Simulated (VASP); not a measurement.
# As in VASP: single point with PBE+D3(BJ)

Aim: the single point of As with PBE+D3(BJ).

Program: VASP 6.6.1. These are calculated values, not measurements. Logs are shortened: lines on timing, memory, paths and dates and some standing lists are left out, and cuts for length are marked.

## Step 1: The cell of the first run

The cell holds a slab with vacuum, 2 atoms: a = 3.594 Å, b = 3.594 Å, c = 22.480 Å, α = 90.00°, β = 90.00°, γ = 120.00°.

## Step 2: Single point, PBE+D3(BJ)

INCAR

```
SYSTEM = As
  PREC = Accurate
  ENCUT = 400
  EDIFF = 1E-6
  ISMEAR = 0
  SIGMA = 0.04
  LREAL = .FALSE.
  LASPH = .TRUE.
  NELM = 120
  ALGO = Normal
  ISIF = 2
  LWAVE = .FALSE.
  LCHARG = .FALSE.
  LDIPOL = .TRUE.
  IDIPOL = 3
  DIPOL = 0.5 0.5 0.644
  GGA = PE
  IVDW = 12
  NBANDS = 12
  GGA_COMPAT = .FALSE.
  NELMDL = -8
```

KPOINTS

```
Automatic mesh
0
G
  12 12 1
  0 0 0
```

POSCAR

```
As
1.0
    3.5941797334      0.0000000000      0.0000000000
   -1.7970898667      3.1126509549      0.0000000000
    0.0000000000      0.0000000000     22.4800000000
As
2
Direct
    0.6666666667      0.3333333333      0.6132144810
    0.0000000000      0.0000000000      0.6751092554
```

Potentials or basis: VASP PAW PBE potentials, release 64 (As).

Command:

```
$ cat potpaw_PBE.64/As/POTCAR > POTCAR
$ mpirun -np 1 vasp_std > vasp.out
```

OUTCAR:

```text
SYSTEM = As
   PREC = Accurate
   ENCUT = 400
   EDIFF = 1E-6
   ISMEAR = 0
   LREAL = .FALSE.
   LASPH = .TRUE.
   NELM = 120
   ISIF = 2
   GGA = PE
   IVDW = 12
   NELMDL = -8
 IVDW          = 12

 ion  position               nearest neighbor table
   1  0.667  0.333  0.613-   2 2.50   2 2.50   2 2.50
   2  0.000  0.000  0.675-   1 2.50   1 2.50   1 2.50

  LATTYP: Found a hexagonal cell.
 ALAT       =     3.5941797334
 C/A-ratio  =     6.2545564405

  Lattice vectors:

 A1 = (   3.5941797334,   0.0000000000,   0.0000000000)
 A2 = (  -1.7970898667,   3.1126509549,   0.0000000000)
 A3 = (   0.0000000000,   0.0000000000,  22.4800000000)

Analysis of symmetry for initial positions (statically):
=====================================================================
 Subroutine PRICEL returns:
 Original cell was already a primitive cell.

 Routine SETGRP: Setting up the symmetry group for a
 hexagonal supercell.

 Subroutine GETGRP returns: Found 12 space group operations
 (whereof  6 operations were pure point group operations)
 out of a pool of 24 trial point group operations.

The static configuration has the point symmetry C_3v.
 The point group associated with its full space group is D_3d.

Analysis of symmetry for dynamics (positions and initial velocities):
=====================================================================
 Subroutine PRICEL returns:
 Original cell was already a primitive cell.

 Routine SETGRP: Setting up the symmetry group for a
 hexagonal supercell.

 Subroutine GETGRP returns: Found 12 space group operations
 (whereof  6 operations were pure point group operations)
 out of a pool of 24 trial point group operations.

The dynamic configuration has the point symmetry C_3v.
 The point group associated with its full space group is D_3d.

 Subroutine INISYM returns: Found 12 space group operations
 (whereof  6 operations are pure point group operations),
 and found     1 'primitive' translations

----------------------------------------------------------------------------------------

                                     Primitive cell

  volume of cell :     251.4934

  direct lattice vectors                    reciprocal lattice vectors
     3.594179733  0.000000000  0.000000000     0.278227600  0.160634780  0.000000000
    -1.797089867  3.112650955  0.000000000     0.000000000  0.321269559  0.000000000
     0.000000000  0.000000000 22.480000000     0.000000000  0.000000000  0.044483986

  length of vectors
     3.594179733  3.594179733 22.480000000     0.321269559  0.321269559  0.044483986

[... 94 lines left out ...]
     AMIX_MAG =   1.60;   BMIX_MAG =  1.00
  volume/ion in A,a.u.               =     125.75       848.58
  Fermi-wavevector in a.u.,A,eV,Ry     =   0.558769  1.055921  4.248056  0.312223
  Thomas-Fermi vector in A             =   1.593934
   LORBIT       =      0    0 simple, 1 ext, 2 COOP (PROOUT), +10 PAW based schemes
   GGA     = PE    functional components
   LHFCALC =     F    Hartree Fock is set to
   AEXX    =    0.0000 exact exchange contribution
   IVDW    =    12    specifies the selected vdW correction
   LEPSILON=     F    determine dielectric tensor
   LRPA    =     F    only Hartree local field effects (RPA)
 non-spin polarized calculation
 Gauss-broadening in eV      SIGMA  =   0.04
  energy-cutoff  :      400.00
  volume of cell :      251.49
 maximum number of plane-waves:      4600
 NGX is ok and might be reduce to    24

 number of electron      10.0000000 magnetization

 dipolmoment           0.000000      0.000000     -0.000000 electrons x Angstroem

 number of electron       9.9999998 magnetization

 dipolmoment           0.000000      0.000000      0.000001 electrons x Angstroem

 Free energy of the ion-electron system (eV)
  ---------------------------------------------------
  ext. energy  EPLUGINS =         0.00000000
  ---------------------------------------------------
  free energy    TOTEN  =        -9.33220437 eV

  energy without entropy =       -9.33220437  energy(sigma->0) =       -9.33220437

 E-fermi :  -3.4533     XC(G=0):  -2.3354

 val. band max:       -3.6842260922   @ k =   0.0000   0.0000   0.0000
 cond. band min:      -2.0671545424   @ k =   0.3333   0.0000   0.0000
 fundamental gap:      1.6170715498
 Fermi energy:        -3.4532932733

 k-point     1 :       0.0000    0.0000    0.0000
  band No.  band energies     occupation
      1     -17.2178      2.00000
      2     -10.8522      2.00000
      3      -4.2416      2.00000
      4      -3.6842      2.00000
      5      -3.6842      2.00000
      6      -1.7071      0.00000
      7      -0.1639      0.00000
      8      -0.1639      0.00000
      9       1.1650      0.00000
     10       1.3980      0.00000
     11       1.9964      0.00000
     12       2.4312      0.00000
[... 256 lines left out ...]
 k-point    19 :       0.3333    0.3333    0.0000
  band No.  band energies     occupation
      1     -13.6421      2.00000
      2     -13.6421      2.00000
      3      -8.0874      2.00000
      4      -5.6722      2.00000
      5      -5.6722      2.00000
      6      -1.6787      0.00000
      7       0.9119      0.00000
      8       0.9119      0.00000
      9       4.4049      0.00000
     10       5.2549      0.00000
     11       5.2549      0.00000
     12       6.0371      0.00000

------------------------ aborting loop because EDIFF is reached ----------------------------------------

 vacuum level on the upper side and lower side of the slab       (xc-potential included)        -0.009        -0.009

 Edisp (eV)   -0.41841

 E8    (eV) :    -0.1899

  FORCE on cell =-STRESS in cart. coord.  units (eV):
  Direction    XX          YY          ZZ          XY          YZ          ZX
  --------------------------------------------------------------------------------------
  -------------------------------------------------------------------------------------
  Total      -0.21245    -0.21245     0.12273     0.00000     0.00000     0.00000
  in kB      -1.35345    -1.35345     0.78187     0.00000     0.00000     0.00000
  external pressure =       -0.64 kB  Pullay stress =        0.00 kB

 VOLUME and BASIS-vectors are now :
 -----------------------------------------------------------------------------
  energy-cutoff  :      400.00
  volume of cell :      251.49
      direct lattice vectors                 reciprocal lattice vectors
     3.594179733  0.000000000  0.000000000     0.278227600  0.160634780  0.000000000
    -1.797089867  3.112650955  0.000000000     0.000000000  0.321269559  0.000000000
     0.000000000  0.000000000 22.480000000     0.000000000  0.000000000  0.044483986

 POSITION                                       TOTAL-FORCE (eV/Angst)
 -----------------------------------------------------------------------------------
      1.79709      1.03755     13.78506        -0.000000      0.000000     -0.094042
      0.00000      0.00000     15.17646         0.000000     -0.000000      0.094042
 -----------------------------------------------------------------------------------
    total drift:                               -0.000000      0.000000      0.000005

  FREE ENERGIE OF THE ION-ELECTRON SYSTEM (eV)
  ---------------------------------------------------
  free  energy   TOTEN  =        -9.7506094914 eV

  energy  without entropy=       -9.7506094914  energy(sigma->0) =       -9.75060949

 vacuum level on the upper side and lower side of the slab         1.670         1.670
```

stdout:

```text
POSCAR found type information on POSCAR As
 POSCAR found :  1 types and       2 ions
 scaLAPACK will be used
 LDA part: xc-table for (Slater+PW92), standard interpolation
 POSCAR, INCAR and KPOINTS ok, starting setup
 FFT: planning ... GRIDC
 FFT: planning ... GRID_SOFT
 FFT: planning ... GRID
 WAVECAR not read
 entering main loop
```

It took 46 s on 1 thread of Intel Xeon 8481C, shared host; peak memory 0.28 GiB.

Results:

| Property | Result |
| --- | --- |
| Free energy | -9.7506 eV |
| Largest force | 0.094 eV/Å |
| Band gap on the k mesh | 1.62 eV (least direct gap 1.98 eV) |
| Dispersion energy per atom | -0.209 eV |

Forces on the atoms (eV/Å):
```
As   0.000  0.000 -0.094
As   0.000  0.000  0.094
```
